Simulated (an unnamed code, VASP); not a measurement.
## One calculation of NaCl, two programs

```
Na Cl
1.0
     0.00000    2.85104    2.85104
     2.85104    0.00000    2.85104
     2.85104    2.85104    0.00000
Na Cl
1 1
Direct
  0.00000 0.00000 0.00000
  0.50000 0.50000 0.50000
```

Alike in both runs: functional PBE; k mesh 6 × 6 × 6; occupations gaussian, width 0.02 eV; no spin polarisation.

The unnamed code relaxed the structure, and its values are those at the end. VASP's run is a single point on that final structure, the one shown.

```csv
,VASP,unnamed code
version,VASP 6.6.1,unnamed code
potentials or method,"VASP PAW PBE potentials, release 64 (Na_pv, Cl)","scalar-relativistic, plane waves, PAW"
plane-wave cutoff (eV),520,420
valence electrons in the cell,14,16
```

```tsv
	VASP	unnamed code	unnamed code less VASP
gap on the k mesh at the Fermi level (eV)	4.98	4.98	0.000
least direct gap on the mesh (eV)	4.98	4.98	0.000
pressure (GPa)	-0.1	-0.1	+0.03
```

The functional is the same, so the differences come from potentials, cutoffs and numerics. VASP's potentials hold 14 valence electrons a cell and the unnamed code's 16, so a difference there can come from the potentials and not from the codes.

Run times:

- unnamed code: 9.5 s of wall time on 1 thread (processor not recorded), started by `dft run input.yaml --threads 1 --pin off --max-ram 1331MiB --backend cpu --events-out ev --progress --plain --runs-dir out`.

Each time is that of a single run on a host shared with other jobs, which can slow it. The unnamed code's time covers its whole relaxation, of 7 steps. The unnamed code was a development build.
